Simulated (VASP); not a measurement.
# SiB (P-4m2) in VASP: single point with PBE

Aim: the single point of SiB with PBE.

Program: VASP 6.6.1. These are calculated values, not measurements. Logs are shortened: lines on timing, memory, paths and dates and some standing lists are left out, and cuts for length are marked.

## Step 1: The cell of the first run

It takes space group P-4m2 (No. 115, tetragonal). Conventional cell: a = 4.164 Å, b = 4.164 Å, c = 3.981 Å, α = 90.00°, β = 90.00°, γ = 90.00°. Within 3.0 Å of Si (site symmetry -4m2) lie 8 B at 2.23 to 2.94 Å and 4 Si at 2.39 Å. Si (site symmetry 2mm) has 4 B at 1.98 to 2.39 Å and 2 Si at 2.39 Å within 2.6 Å. B (site symmetry 2mm) has 4 Si at 1.98 to 2.23 Å and 2 B at 2.23 Å within 2.6 Å. B (site symmetry -4m2) has 4 B at 2.23 Å and 8 Si at 2.39 to 2.94 Å within 3.0 Å.

The cell was generated, and may not be a known phase.

## Step 2: Single point, PBE

Contents of INCAR:

```
SYSTEM = SiB
PREC     = Accurate       ! precision mode
ENCUT    = 500            ! plane-wave cutoff, eV
EDIFF    = 1E-6           ! SCF threshold, eV
ISMEAR   = 0              ! smearing method
SIGMA    = 0.2            ! smearing width, eV
LREAL    = .FALSE.        ! projectors in reciprocal space
LASPH    = .TRUE.         ! aspherical terms in the spheres
NELM     = 120            ! most SCF steps
ALGO     = Normal         ! electronic algorithm
ISIF     = 2              ! what is computed and relaxed
LWAVE    = .FALSE.        ! write WAVECAR
LCHARG   = .FALSE.        ! write CHGCAR
GGA      = PE             ! functional
NBANDS   = 20             ! bands
GGA_COMPAT= .FALSE.
```

Contents of KPOINTS:

```
Automatic mesh
0
G
  4 4 4
  0 0 0
```

Contents of POSCAR:

```
SiB
1.0
    4.1643458027      0.0000000000      0.0000000000
    0.0000000000      4.1643458027      0.0000000000
    0.0000000000      0.0000000000      3.9808086315
Si B
3 3
Direct
    0.5000000000      0.5000000000      0.5000000000
    0.0000000000      0.5000000000      0.7956188220
    0.5000000000      0.0000000000      0.2043811780
    0.0000000000      0.5000000000      1.2982074995
    0.5000000000      0.0000000000     -0.2982074995
    0.0000000000      0.0000000000      0.5000000000
```

Potentials or basis: VASP PAW PBE potentials, release 64 (Si, B).

Run with:

```console
$ cat potpaw_PBE.64/Si/POTCAR potpaw_PBE.64/B/POTCAR > POTCAR
$ mpirun -np 1 vasp_std > vasp.out
```

OUTCAR:

```text
SYSTEM = SiB
   PREC = Accurate
   ENCUT = 500
   EDIFF = 1E-6
   ISMEAR = 0
   LREAL = .FALSE.
   LASPH = .TRUE.
   NELM = 120
   ISIF = 2
   GGA = PE

 ion  position               nearest neighbor table
   1  0.500  0.500  0.500-   4 2.23   5 2.23   5 2.23   4 2.23   3 2.39   2 2.39   2 2.39   3 2.39

   2  0.000  0.500  0.796-   4 1.98   4 2.00   1 2.39   6 2.39   6 2.39   1 2.39
   3  0.500  0.000  0.204-   5 1.98   5 2.00   6 2.39   1 2.39   1 2.39   6 2.39
   4  0.000  0.500  0.298-   2 1.98   2 2.00   1 2.23   1 2.23
   5  0.500  0.000  0.702-   3 1.98   3 2.00   1 2.23   1 2.23
   6  0.000  0.000  0.500-   2 2.39   3 2.39   2 2.39   3 2.39

  LATTYP: Found a simple tetragonal cell.
 ALAT       =     4.1643458027
 C/A-ratio  =     0.9559265297

  Lattice vectors:

 A1 = (   4.1643458027,   0.0000000000,   0.0000000000)
 A2 = (   0.0000000000,   4.1643458027,   0.0000000000)
 A3 = (   0.0000000000,   0.0000000000,   3.9808086315)

Analysis of symmetry for initial positions (statically):
=====================================================================
 Subroutine PRICEL returns:
 Original cell was already a primitive cell.

 Routine SETGRP: Setting up the symmetry group for a
 simple tetragonal supercell.

 Subroutine GETGRP returns: Found  8 space group operations
 (whereof  8 operations were pure point group operations)
 out of a pool of 16 trial point group operations.

The static configuration has the point symmetry D_2d.

Analysis of symmetry for dynamics (positions and initial velocities):
=====================================================================
 Subroutine PRICEL returns:
 Original cell was already a primitive cell.

 Routine SETGRP: Setting up the symmetry group for a
 simple tetragonal supercell.

 Subroutine GETGRP returns: Found  8 space group operations
 (whereof  8 operations were pure point group operations)
 out of a pool of 16 trial point group operations.

The dynamic configuration has the point symmetry D_2d.

 Subroutine INISYM returns: Found  8 space group operations
 (whereof  8 operations are pure point group operations),
 and found     1 'primitive' translations

----------------------------------------------------------------------------------------

                                     Primitive cell

  volume of cell :      69.0343

  direct lattice vectors                    reciprocal lattice vectors
     4.164345803  0.000000000  0.000000000     0.240133756  0.000000000  0.000000000
     0.000000000  4.164345803  0.000000000     0.000000000  0.240133756  0.000000000
     0.000000000  0.000000000  3.980808631     0.000000000  0.000000000  0.251205243

  length of vectors
     4.164345803  4.164345803  3.980808631     0.240133756  0.240133756  0.251205243

  position of ions in fractional coordinates (direct lattice)
     0.500000000  0.500000000  0.500000000
     0.000000000  0.500000000  0.795618822
     0.500000000  0.000000000  0.204381178
     0.000000000  0.500000000  0.298207500
     0.500000000  0.000000000  0.701792500
     0.000000000  0.000000000  0.500000000

  ion indices of the primitive-cell ions
   primitive index   ion index
                 1           1
                 2           2
                 3           3
                 4           4
                 5           5
                 6           6

----------------------------------------------------------------------------------------

 KPOINTS: Automatic mesh

Automatic generation of k-mesh.
 Grid dimensions read from file:
 generate k-points for:    4    4    4

 Generating k-lattice:

  Cartesian coordinates                     Fractional coordinates (reciprocal lattice)
     0.060033439  0.000000000  0.000000000     0.250000000  0.000000000  0.000000000
     0.000000000  0.060033439  0.000000000     0.000000000  0.250000000  0.000000000
     0.000000000  0.000000000  0.062801311     0.000000000  0.000000000  0.250000000

  Length of vectors
     0.060033439  0.060033439  0.062801311

  Shift w.r.t. Gamma in fractional coordinates (k-lattice)
     0.000000000  0.000000000  0.000000000

 Subroutine IBZKPT returns following result:
 ===========================================

 Found     18 irreducible k-points:

 Following reciprocal coordinates:
            Coordinates               Weight
  0.000000  0.000000  0.000000      1.000000
  0.250000  0.000000  0.000000      4.000000
  0.500000  0.000000  0.000000      2.000000
  0.250000  0.250000  0.000000      4.000000
  0.500000  0.250000  0.000000      4.000000
  0.500000  0.500000  0.000000      1.000000
[... 10 lines left out ...]
  0.500000  0.250000  0.500000      4.000000
  0.500000  0.500000  0.500000      1.000000
   k-points           NKPTS =     18   k-points in BZ     NKDIM =     18   number of bands    NBANDS=     20
   number of dos      NEDOS =    301   number of ions     NIONS =      6
   total plane-waves  NPLWV =  27000
   dimension x,y,z NGX =    30 NGY =   30 NGZ =   30
   dimension x,y,z NGXF=    60 NGYF=   60 NGZF=   60
   ions per type =               3   3
   NGX,Y,Z   is equivalent  to a cutoff of  11.98, 11.98, 12.53 a.u.
   NGXF,Y,Z  is equivalent  to a cutoff of  23.95, 23.95, 25.06 a.u.
 SYSTEM =  SiB
   PREC   = accura    normal or accurate (medium, high low for compatibility)
   ISTART =      0    job   : 0-new  1-cont  2-samecut
   ICHARG =      2    charge: 1-file 2-atom 10-const
   ISPIN  =      1    spin polarized calculation?
   LNONCOLLINEAR =      F non collinear calculations
   LSORBIT =      F    spin-orbit coupling
   LASPH  =      T    aspherical Exc in radial PAW
   ENCUT  =  500.0 eV  36.75 Ry    6.06 a.u.   7.59  7.59  7.26*2*pi/ulx,y,z
   NELM   =    120;   NELMIN=  2; NELMDL= -5     # of ELM steps
   EDIFF  = 0.1E-05   stopping-criterion for ELM
   LREAL  =      F    real-space projection
   EDIFFG = 0.1E-04   stopping-criterion for IOM
   NSW    =      0    number of steps for IOM
   IBRION =     -1    ionic relax: 0-MD 1-quasi-New 2-CG
   NFREE  =      0    steps in history (QN), initial steepest desc. (CG)
   ISIF   =      2    stress and relaxation
   ISYM   =      2    0-nonsym 1-usesym 2-fastsym
   POTIM  = 0.5000    time-step for ionic-motion
   TEBEG  =    0.0;   TEEND  =   0.0 temperature during run
   PSTRESS=    0.0 pullay stress
   NELECT =      21.0000    total number of electrons
   NUPDOWN=      -1.0000    fix difference up-down
   EMIN   =  10.00;   EMAX   =-10.00  energy-range for DOS
   EFERMI =   0.00;   METHOD = LEGACY
   ISMEAR =     0;   SIGMA  =   0.20  broadening in eV -4-tet -1-fermi 0-gaus
   EFERMI_NEDOS =   21; number of points for ismear=-14 and -15
   IALGO  =     38    algorithm
   IMIX   =      4    mixing-type and parameters
     AMIX     =   0.40;   BMIX     =  1.00
     AMIX_MAG =   1.60;   BMIX_MAG =  1.00
  volume/ion in A,a.u.               =      11.51        77.64
  Fermi-wavevector in a.u.,A,eV,Ry     =   1.101014  2.080615 16.493425  1.212233
  Thomas-Fermi vector in A             =   2.237435
   LORBIT       =      0    0 simple, 1 ext, 2 COOP (PROOUT), +10 PAW based schemes
   GGA     = PE    functional components
   LHFCALC =     F    Hartree Fock is set to
   AEXX    =    0.0000 exact exchange contribution
   IVDW    =     0    specifies the selected vdW correction
   LEPSILON=     F    determine dielectric tensor
   LRPA    =     F    only Hartree local field effects (RPA)
 non-spin polarized calculation
 Gauss-broadening in eV      SIGMA  =   0.20
  energy-cutoff  :      500.00
  volume of cell :       69.03
 maximum number of plane-waves:      1775
   NGX = 15   NGY = 15   NGZ = 15

 number of electron      20.9999998 magnetization

 Free energy of the ion-electron system (eV)
  ---------------------------------------------------
  ext. energy  EPLUGINS =         0.00000000
  ---------------------------------------------------
  free energy    TOTEN  =       -30.75136773 eV

  energy without entropy =      -30.72160345  energy(sigma->0) =      -30.73648559

 E-fermi :   7.8630     XC(G=0): -11.0846

 val. band max:        7.7727330040   @ k =   0.2500   0.2500   0.0000
 cond. band min:       7.8872980157   @ k =   0.5000   0.2500   0.5000
 fundamental gap:      0.1145650117
 Fermi energy:         7.8629516287

 k-point     1 :       0.0000    0.0000    0.0000
  band No.  band energies     occupation
      1      -6.5995      2.00000
      2      -0.3549      2.00000
      3       1.1205      2.00000
      4       1.1205      2.00000
      5       1.7689      2.00000
      6       2.4178      2.00000
[... 12 lines left out ...]
     19      14.9462      0.00000
     20      14.9462      0.00000

 k-point     2 :       0.2500    0.0000    0.0000
  band No.  band energies     occupation
      1      -6.1280      2.00000
      2      -2.4173      2.00000
      3       1.5906      2.00000
      4       1.7012      2.00000
      5       2.1171      2.00000
      6       2.8045      2.00000
[... 12 lines left out ...]
     19      14.1077      0.00000
     20      14.6752      0.00000

 k-point     3 :       0.5000    0.0000    0.0000
  band No.  band energies     occupation
      1      -4.9604      2.00000
      2      -4.4245      2.00000
      3       2.6241      2.00000
      4       2.7500      2.00000
      5       2.9342      2.00000
      6       3.0438      2.00000
[... 12 lines left out ...]
     19      13.5039      0.00000
     20      13.9665      0.00000

 k-point     4 :       0.2500    0.2500    0.0000
  band No.  band energies     occupation
      1      -5.6599      2.00000
      2      -2.5060      2.00000
      3      -0.9345      2.00000
      4       2.1127      2.00000
      5       2.4943      2.00000
      6       3.1344      2.00000
[... 291 lines left out ...]
 k-point    17 :       0.5000    0.2500    0.5000
  band No.  band energies     occupation
      1      -3.4730      2.00000
      2      -2.9968      2.00000
      3      -0.7363      2.00000
      4      -0.5498      2.00000
      5       0.4806      2.00000
      6       1.1883      2.00000
[... 12 lines left out ...]
     19      15.4828      0.00000
     20      15.5836      0.00000

 k-point    18 :       0.5000    0.5000    0.5000
  band No.  band energies     occupation
      1      -2.3770      2.00000
      2      -2.3770      2.00000
      3      -1.5776      2.00000
      4      -0.3246      2.00000
      5      -0.0362      2.00000
      6      -0.0362      2.00000
[... 12 lines left out ...]
     19      14.6443      0.00000
     20      15.4262      0.00000

------------------------ aborting loop because EDIFF is reached ----------------------------------------

  FORCE on cell =-STRESS in cart. coord.  units (eV):
  Direction    XX          YY          ZZ          XY          YZ          ZX
  --------------------------------------------------------------------------------------
  -------------------------------------------------------------------------------------
  Total       -0.0484118     -0.0484118     -0.1773806      0.0000000      0.0000000      0.0000000
  in kB       -1.1235606     -1.1235606     -4.1167239      0.0000000      0.0000000      0.0000000
  external PRESSURE =      -2.1212817 kB  Pullay stress =       0.0000000 kB

 VOLUME and BASIS-vectors are now :
 -----------------------------------------------------------------------------
  energy-cutoff  :      500.00
  volume of cell :       69.03
      direct lattice vectors                 reciprocal lattice vectors
     4.164345803  0.000000000  0.000000000     0.240133756  0.000000000  0.000000000
     0.000000000  4.164345803  0.000000000     0.000000000  0.240133756  0.000000000
     0.000000000  0.000000000  3.980808631     0.000000000  0.000000000  0.251205243

 POSITION                                       TOTAL-FORCE (eV/Angst)
 -----------------------------------------------------------------------------------
      2.08217      2.08217      1.99040         0.000000     -0.000000      0.000000
      0.00000      2.08217      3.16721         0.000000      0.000000     -0.023613
      2.08217      0.00000      0.81360         0.000000     -0.000000      0.023613
      0.00000      2.08217      1.18711         0.000000      0.000000      0.007524
      2.08217      0.00000      2.79370         0.000000     -0.000000     -0.007524
      0.00000      0.00000      1.99040         0.000000     -0.000000      0.000000
 -----------------------------------------------------------------------------------
    total drift:                                0.000000     -0.000000     -0.000000

  FREE ENERGIE OF THE ION-ELECTRON SYSTEM (eV)
  ---------------------------------------------------
  free  energy   TOTEN  =       -30.7513677251 eV

  energy  without entropy=      -30.7216034502  energy(sigma->0) =      -30.73648559
```

Wall time 34 s (1 thread of Intel Xeon (Emerald Rapids), shared host); peak memory 0.16 GiB.

Results:

```
Free energy            : -30.7514 eV
Pressure               : -0.2 GPa
Largest force          : 0.024 eV/Å
Band gap on the k mesh : zero (an odd number of electrons rules out a gap without spin polarisation)
```

Forces in eV/Å, atoms in the order of the input:
```
Si   0.000  0.000  0.000
Si   0.000  0.000 -0.024
Si   0.000  0.000  0.024
B    0.000  0.000  0.008
B    0.000  0.000 -0.008
B    0.000  0.000  0.000
```

Levels at points of the mesh, in eV from the Fermi level:
```
           k point  band 6  band 7  band 8  band 9  band 10  band 11  band 12  band 13  band 14  band 15
(0.00, 0.00, 0.00)   -5.45   -4.78   -2.64   -1.08    -1.08     1.75     1.85     1.85     1.85     2.60
(0.50, 0.00, 0.00)   -4.82   -4.59   -4.39   -3.41    -3.07     2.25     2.68     2.93     3.33     3.35
(0.50, 0.50, 0.00)   -4.51   -2.27   -1.60   -1.04    -1.04     1.07     1.56     1.97     2.46     3.53
(0.00, 0.00, 0.50)   -5.64   -4.06   -2.29   -2.29    -0.49    -0.30    -0.30     1.47     2.06     3.57
(0.50, 0.00, 0.50)   -4.22   -3.76   -3.70   -1.78    -1.34    -0.77     0.12     2.79     3.58     5.06
(0.50, 0.50, 0.50)   -7.90   -5.83   -4.96    1.92     3.61     3.82     3.82     4.04     4.04     4.72
```

Caveat: the k points lie up to 0.39 Å⁻¹ apart, too coarse for converged energies and pressures of a metal; an odd number of electrons without spin polarisation forces a metal; a magnetic or distorted state may lie lower.

The gap in the log of VASP goes by the Fermi energy; the results here count the filled bands.